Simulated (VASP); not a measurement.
# Ho4S (I-43m) in VASP: relaxation of cell and atoms with PBE

Aim: the relaxation of cell and atoms of Ho4S with PBE.

Everything below comes from runs of VASP 6.6.1. Logs are shortened: lines on timing, memory, paths and dates and some standing lists are left out, and cuts for length are marked.

### 1 The cell of the first run

The structure is cubic, space group I-43m (No. 217). Conventional cell: a = 6.645 Å, b = 6.645 Å, c = 6.645 Å, α = 90.00°, β = 90.00°, γ = 90.00°. Ho (site symmetry 3m) has 1 S at 1.97 Å within 2.6 Å. S (site symmetry -43m) has 4 Ho at 1.97 Å within 2.6 Å.

The cell was generated, and may not be a known phase.

### 2 Relaxation of cell and atoms, PBE

INCAR

```
PREC = Accurate ; ENCUT = 500
EDIFF = 1E-7 ; ISMEAR = 0
SIGMA = 0.2 ; LREAL = F
LASPH = T ; NELM = 200
ALGO = Normal ; ISIF = 3
LWAVE = F ; LCHARG = F
GGA = PE ; IBRION = 2
NSW = 36 ; EDIFFG = -0.08
GGA_COMPAT = F ; NELMIN = 4
LMAXMIX = 6
```

KPOINTS

```
regular mesh
0
Gamma
  4 4 4
```

POSCAR

```
Ho4S
1.0
   -3.3225951000      3.3225951000      3.3225951000
    3.3225951000     -3.3225951000      3.3225951000
    3.3225951000      3.3225951000     -3.3225951000
Ho S
4 1
Direct
    0.0000000000      0.6575005700      0.0000000000
    0.3424994300      0.3424994300      0.3424994300
    0.0000000000      0.0000000000      0.6575005700
    0.6575005700      0.0000000000      0.0000000000
    0.0000000000      0.0000000000      0.0000000000
```

Potentials or basis: VASP PAW PBE potentials, release 64 (Ho_3, S), 4f in core.

Started as:

```sh
> cat potpaw_PBE.64/Ho_3/POTCAR potpaw_PBE.64/S/POTCAR > POTCAR
> mpirun -np 1 vasp_std > vasp.out
```

OUTCAR:

```text
PREC = Accurate
   ENCUT = 500
   EDIFF = 1E-7
   ISMEAR = 0
   LREAL = F
   LASPH = T
   NELM = 200
   ISIF = 3
   GGA = PE
   IBRION = 2
   NSW = 36
   EDIFFG = -0.08
   NELMIN = 4

 ion  position               nearest neighbor table
   1  0.000  0.658  0.000-   5 1.97   3 3.22   4 3.22   2 3.22   4 3.64   3 3.64   2 3.64   3 3.64
                             4 3.64   2 3.64
   2  0.342  0.342  0.342-   5 1.97   3 3.22   1 3.22   4 3.22   3 3.64   4 3.64   3 3.64   1 3.64
                             4 3.64   1 3.64
   3  0.000  0.000  0.658-   5 1.97   1 3.22   4 3.22   2 3.22   2 3.64   4 3.64   1 3.64   1 3.64
                             4 3.64   2 3.64
   4  0.658  0.000  0.000-   5 1.97   1 3.22   3 3.22   2 3.22   2 3.64   3 3.64   1 3.64   2 3.64
                             1 3.64   3 3.64
   5  0.000  0.000  0.000-   1 1.97   2 1.97   3 1.97   4 1.97

  LATTYP: Found a body centered cubic cell.
 ALAT       =     6.6451902000

  Lattice vectors:

 A1 = (  -3.3225951000,   3.3225951000,   3.3225951000)
 A2 = (   3.3225951000,  -3.3225951000,   3.3225951000)
 A3 = (   3.3225951000,   3.3225951000,  -3.3225951000)

Analysis of symmetry for initial positions (statically):
=====================================================================
 Subroutine PRICEL returns:
 Original cell was already a primitive cell.

 Routine SETGRP: Setting up the symmetry group for a
 body centered cubic supercell.

 Subroutine GETGRP returns: Found 24 space group operations
 (whereof 24 operations were pure point group operations)
 out of a pool of 48 trial point group operations.

The static configuration has the point symmetry T_d .

Analysis of symmetry for dynamics (positions and initial velocities):
=====================================================================
 Subroutine PRICEL returns:
 Original cell was already a primitive cell.

 Routine SETGRP: Setting up the symmetry group for a
 body centered cubic supercell.

 Subroutine GETGRP returns: Found 24 space group operations
 (whereof 24 operations were pure point group operations)
 out of a pool of 48 trial point group operations.

The dynamic configuration has the point symmetry T_d .

 Subroutine INISYM returns: Found 24 space group operations
 (whereof 24 operations are pure point group operations),
 and found     1 'primitive' translations

----------------------------------------------------------------------------------------

                                     Primitive cell

  volume of cell :     146.7210

  direct lattice vectors                    reciprocal lattice vectors
    -3.322595100  3.322595100  3.322595100     0.000000000  0.150484782  0.150484782
     3.322595100 -3.322595100  3.322595100     0.150484782  0.000000000  0.150484782
     3.322595100  3.322595100 -3.322595100     0.150484782  0.150484782  0.000000000

  length of vectors
     5.754903526  5.754903526  5.754903526     0.212817620  0.212817620  0.212817620

  position of ions in fractional coordinates (direct lattice)
     0.000000000  0.657500570  0.000000000
     0.342499430  0.342499430  0.342499430
     0.000000000  0.000000000  0.657500570
     0.657500570  0.000000000  0.000000000
     0.000000000  0.000000000  0.000000000

  ion indices of the primitive-cell ions
   primitive index   ion index
                 1           1
                 2           2
                 3           3
                 4           4
                 5           5

----------------------------------------------------------------------------------------

 KPOINTS: regular mesh

Automatic generation of k-mesh.
 Grid dimensions read from file:
 generate k-points for:    4    4    4

 Generating k-lattice:

  Cartesian coordinates                     Fractional coordinates (reciprocal lattice)
     0.000000000  0.037621196  0.037621196     0.250000000  0.000000000  0.000000000
     0.037621196  0.000000000  0.037621196     0.000000000  0.250000000  0.000000000
     0.037621196  0.037621196  0.000000000     0.000000000  0.000000000  0.250000000

  Length of vectors
     0.053204405  0.053204405  0.053204405

  Shift w.r.t. Gamma in fractional coordinates (k-lattice)
     0.000000000  0.000000000  0.000000000

 Subroutine IBZKPT returns following result:
 ===========================================

 Found      8 irreducible k-points:

 Following reciprocal coordinates:
            Coordinates               Weight
  0.000000  0.000000  0.000000      1.000000
  0.250000  0.000000  0.000000     12.000000
  0.500000  0.000000  0.000000      6.000000
  0.250000  0.250000  0.000000     24.000000
  0.250000  0.250000  0.250000      2.000000
 -0.250000  0.250000  0.250000      6.000000
  0.500000  0.500000  0.250000     12.000000
  0.500000  0.500000  0.500000      1.000000
   k-points           NKPTS =      8   k-points in BZ     NKDIM =      8   number of bands    NBANDS=     25
   number of dos      NEDOS =    301   number of ions     NIONS =      5
   total plane-waves  NPLWV =  74088
   dimension x,y,z NGX =    42 NGY =   42 NGZ =   42
   dimension x,y,z NGXF=    84 NGYF=   84 NGZF=   84
   ions per type =               4   1
   NGX,Y,Z   is equivalent  to a cutoff of  12.13, 12.13, 12.13 a.u.
   NGXF,Y,Z  is equivalent  to a cutoff of  24.27, 24.27, 24.27 a.u.
 SYSTEM =  unknown system
   PREC   = accura    normal or accurate (medium, high low for compatibility)
   ISTART =      0    job   : 0-new  1-cont  2-samecut
   ICHARG =      2    charge: 1-file 2-atom 10-const
   ISPIN  =      1    spin polarized calculation?
   LNONCOLLINEAR =      F non collinear calculations
   LSORBIT =      F    spin-orbit coupling
   LASPH  =      T    aspherical Exc in radial PAW
   ENCUT  =  500.0 eV  36.75 Ry    6.06 a.u.  10.49 10.49 10.49*2*pi/ulx,y,z
   NELM   =    200;   NELMIN=  4; NELMDL= -5     # of ELM steps
   EDIFF  = 0.1E-06   stopping-criterion for ELM
   LREAL  =      F    real-space projection
   EDIFFG = -.8E-01   stopping-criterion for IOM
   NSW    =     36    number of steps for IOM
   IBRION =      2    ionic relax: 0-MD 1-quasi-New 2-CG
   NFREE  =      1    steps in history (QN), initial steepest desc. (CG)
   ISIF   =      3    stress and relaxation
   ISYM   =      2    0-nonsym 1-usesym 2-fastsym
   POTIM  = 0.5000    time-step for ionic-motion
   TEBEG  =    0.0;   TEEND  =   0.0 temperature during run
   PSTRESS=    0.0 pullay stress
   NELECT =      42.0000    total number of electrons
   NUPDOWN=      -1.0000    fix difference up-down
   EMIN   =  10.00;   EMAX   =-10.00  energy-range for DOS
   EFERMI =   0.00;   METHOD = LEGACY
   ISMEAR =     0;   SIGMA  =   0.20  broadening in eV -4-tet -1-fermi 0-gaus
   EFERMI_NEDOS =   21; number of points for ismear=-14 and -15
   IALGO  =     38    algorithm
   IMIX   =      4    mixing-type and parameters
     AMIX     =   0.40;   BMIX     =  1.00
     AMIX_MAG =   1.60;   BMIX_MAG =  1.00
  volume/ion in A,a.u.               =      29.34       198.02
  Fermi-wavevector in a.u.,A,eV,Ry     =   1.078931  2.038885 15.838447  1.164093
  Thomas-Fermi vector in A             =   2.214883
   LORBIT       =      0    0 simple, 1 ext, 2 COOP (PROOUT), +10 PAW based schemes
   GGA     = PE    functional components
   LHFCALC =     F    Hartree Fock is set to
   AEXX    =    0.0000 exact exchange contribution
   IVDW    =     0    specifies the selected vdW correction
   LEPSILON=     F    determine dielectric tensor
   LRPA    =     F    only Hartree local field effects (RPA)
 conjugate gradient relaxation of ions
 non-spin polarized calculation
 Gauss-broadening in eV      SIGMA  =   0.20
  energy-cutoff  :      500.00
  volume of cell :      146.72
 maximum number of plane-waves:      3784
 NGX is ok and might be reduce to    42
   NGX = 21   NGY = 21   NGZ = 21

--------------------------------------- Ionic step        1  -------------------------------------------

 number of electron      41.9999994 magnetization

 Free energy of the ion-electron system (eV)
  ---------------------------------------------------
  ext. energy  EPLUGINS =         0.00000000
  ---------------------------------------------------
  free energy    TOTEN  =        -8.66341014 eV

  energy without entropy =       -8.48133317  energy(sigma->0) =       -8.57237166

------------------------ aborting loop because EDIFF is reached ----------------------------------------

  FORCE on cell =-STRESS in cart. coord.  units (eV):
  Direction    XX          YY          ZZ          XY          YZ          ZX
  --------------------------------------------------------------------------------------
  -------------------------------------------------------------------------------------
  Total       39.1705866     39.1705866     39.1705866      0.0000000      0.0000000     -0.0000000
  in kB      427.7385629    427.7385629    427.7385629      0.0000000      0.0000000     -0.0000000
  external PRESSURE =     427.7385629 kB  Pullay stress =       0.0000000 kB
[... 26 lines left out ...]
--------------------------------------- Ionic step        2  -------------------------------------------

 number of electron      41.9999996 magnetization

 E-fermi :  -0.3119     XC(G=0):  -6.3601

 val. band max:       -0.3169889962   @ k =   0.5000   0.0000   0.0000
 cond. band min:      -0.3011426796   @ k =  -0.2500   0.2500   0.2500
 fundamental gap:      0.0158463167
 Fermi energy:        -0.3118589046

 k-point     1 :       0.0000    0.0000    0.0000
  band No.  band energies     occupation
      1     -26.8778      2.00000
      2     -26.8778      2.00000
      3     -26.8778      2.00000
      4     -26.8666      2.00000
      5     -26.8317      2.00000
      6     -26.8317      2.00000
[... 284 lines left out ...]
  FREE ENERGIE OF THE ION-ELECTRON SYSTEM (eV)
  ---------------------------------------------------
  free  energy   TOTEN  =       -14.8481085790 eV

  energy  without entropy=      -14.5310779919  energy(sigma->0) =      -14.68959329

 E-fermi :   4.0046     XC(G=0): -10.1582

 val. band max:        3.9183442012   @ k =   0.2500   0.2500   0.0000
 cond. band min:       4.0208655278   @ k =   0.2500   0.0000   0.0000
 fundamental gap:      0.1025213266
 Fermi energy:         4.0046283998

 k-point     1 :       0.0000    0.0000    0.0000
  band No.  band energies     occupation
      1     -20.5492      2.00000
      2     -20.5492      2.00000
      3     -20.5492      2.00000
      4     -20.3836      2.00000
      5     -20.3836      2.00000
      6     -20.3836      2.00000
[... 213 lines left out ...]
     24       4.1357      0.35385
     25       5.5523      0.00000

[... ionic steps 4 to 25 ...]

--------------------------------------- Ionic step       26  -------------------------------------------

 number of electron      42.0000005 magnetization

 E-fermi :   3.7591     XC(G=0):  -9.9924

 val. band max:        3.7107375793   @ k =   0.2500   0.0000   0.0000
 cond. band min:       3.7903971802   @ k =   0.5000   0.5000   0.5000
 fundamental gap:      0.0796596008
 Fermi energy:         3.7590867891

 k-point     1 :       0.0000    0.0000    0.0000
  band No.  band energies     occupation
      1     -20.8041      2.00000
      2     -20.8041      2.00000
      3     -20.8041      2.00000
      4     -20.6688      2.00000
      5     -20.6688      2.00000
      6     -20.6688      2.00000
[... 290 lines left out ...]
--------------------------------------- Ionic step       28  -------------------------------------------

 number of electron      42.0000001 magnetization

 Free energy of the ion-electron system (eV)
  ---------------------------------------------------
  ext. energy  EPLUGINS =         0.00000000
  ---------------------------------------------------
  free energy    TOTEN  =       -23.31151118 eV

  energy without entropy =      -23.18431145  energy(sigma->0) =      -23.24791132

 E-fermi :   3.5636     XC(G=0):  -9.8458

 val. band max:        3.5472674730   @ k =   0.5000   0.5000   0.5000
 cond. band min:       3.6874268102   @ k =   0.5000   0.5000   0.5000
 fundamental gap:      0.1401593372
 Fermi energy:         3.5636047653

 k-point     1 :       0.0000    0.0000    0.0000
  band No.  band energies     occupation
      1     -21.0325      2.00000
      2     -21.0325      2.00000
      3     -21.0325      2.00000
      4     -20.9108      2.00000
      5     -20.9108      2.00000
      6     -20.9108      2.00000
[... 245 lines left out ...]
  FREE ENERGIE OF THE ION-ELECTRON SYSTEM (eV)
  ---------------------------------------------------
  free  energy   TOTEN  =       -23.3115111837 eV

  energy  without entropy=      -23.1843114510  energy(sigma->0) =      -23.24791132

 reached required accuracy - stopping structural energy minimisation
```

Wall time 9.9 min (1 thread of Intel Xeon 6975P-C (Granite Rapids), shared host); peak memory 0.29 GiB.

What came out:

```
Free energy                           : -23.3115 eV
Relaxed volume                        : 28.38 Å³/atom
Relaxed cell                          : a = 5.691 Å, b = 5.691 Å, c = 5.691 Å, α = 109.47°, β = 109.47°, γ = 109.47°
Space group after relaxing (to 0.1 Å) : Im-3m (No. 229)
Energy gained by relaxing             : 2929.6 meV/atom
Ionic steps                           : 28
Pressure after relaxing               : -0.1 GPa
Largest force after relaxing          : 0.017 eV/Å
Band gap on the k mesh                : zero (bands 21 and 22 overlap by 0.99 eV)
```

Forces on the atoms (eV/Å):
```
Ho  -0.010  0.010 -0.010
Ho   0.010  0.010  0.010
Ho  -0.010 -0.010  0.010
Ho   0.010 -0.010 -0.010
S    0.000  0.000  0.000
```

Step by step:
| step | energy change (eV) | largest force (eV/Å) | pressure (GPa) | volume (Å³) |
| --- | --- | --- | --- | --- |
| 1 | 0.0000 | 15.9256 | 42.77 | 146.72 |
| 2 | -4.2556 | 0.3115 | -5.70 | 383.87 |
| 3 | -6.1847 | 0.4870 | -6.63 | 338.46 |
| 4 | -8.0276 | 0.5996 | -7.27 | 301.17 |
| 5 | -12.2831 | 0.0065 | -5.02 | 214.78 |
| 6 | -12.1798 | 2.3117 | 3.25 | 178.59 |
| 7 | -12.6094 | 0.5875 | -2.82 | 199.61 |
| 8 | -12.6266 | 0.8715 | -1.78 | 194.69 |
| 9 | -12.6276 | 0.8062 | -2.02 | 195.74 |
| 10 | -12.8626 | 0.9307 | -1.20 | 185.28 |
| 11 | -13.3065 | 1.5875 | 2.60 | 156.14 |
| 12 | -11.8050 | 2.5000 | 26.22 | 107.34 |
| 13 | -13.1720 | 1.9877 | 5.08 | 148.19 |
| 14 | -13.2575 | 1.9582 | 5.03 | 146.89 |
| 15 | -13.5020 | 1.8390 | 5.00 | 143.04 |
| 16 | -13.8986 | 1.4931 | 5.51 | 135.54 |
| 17 | -14.0403 | 0.5015 | 10.10 | 121.34 |
| 18 | -14.1114 | 0.9652 | 7.63 | 126.75 |
| 19 | -14.3433 | 0.7501 | 4.82 | 131.64 |
| 20 | -14.5622 | 0.4100 | 0.23 | 142.34 |
| 21 | -14.5681 | 0.3639 | -0.42 | 144.28 |
| 22 | -14.5683 | 0.3557 | -0.54 | 144.65 |
| 23 | -14.5785 | 0.3349 | -0.49 | 144.29 |
| 24 | -14.6051 | 0.2718 | -0.29 | 143.24 |
| 25 | -14.6383 | 0.1373 | 0.21 | 141.14 |
| 26 | -14.6092 | 0.1920 | 1.72 | 137.00 |
| 27 | -14.6439 | 0.0602 | 0.54 | 140.02 |
| 28 | -14.6481 | 0.0174 | -0.10 | 141.90 |

Final structure:
```
Ho S
1.0
    -3.28578    3.28578    3.28578
     3.28578   -3.28578    3.28578
     3.28578    3.28578   -3.28578
Ho S
4 1
Direct
  0.00000 0.50083 0.00000
  0.49917 0.49917 0.49917
  0.00000 0.00000 0.50083
  0.50083 0.00000 0.00000
  0.00000 0.00000 0.00000
```

Levels at points of the mesh, in eV from the Fermi level:
| k point | band 19 | band 20 | band 21 | band 22 | band 23 | band 24 |
| --- | --- | --- | --- | --- | --- | --- |
| (0.00, 0.00, 0.00) | -1.97 | -0.72 | -0.72 | -0.48 | -0.48 | -0.48 |
| (0.50, 0.00, 0.00) | -0.60 | -0.23 | 0.26 | 0.34 | 0.36 | 1.13 |
| (0.50, 0.50, 0.50) | -1.23 | -0.02 | -0.02 | 0.12 | 0.12 | 0.12 |

Caveat: spin-orbit coupling is left out, which moves the levels of the heavy elements; the 4f electrons are frozen in the core, so they carry no moment and show no levels; the run has no spin polarisation.

The gap in the log of VASP goes by the Fermi energy; the results here count the filled bands.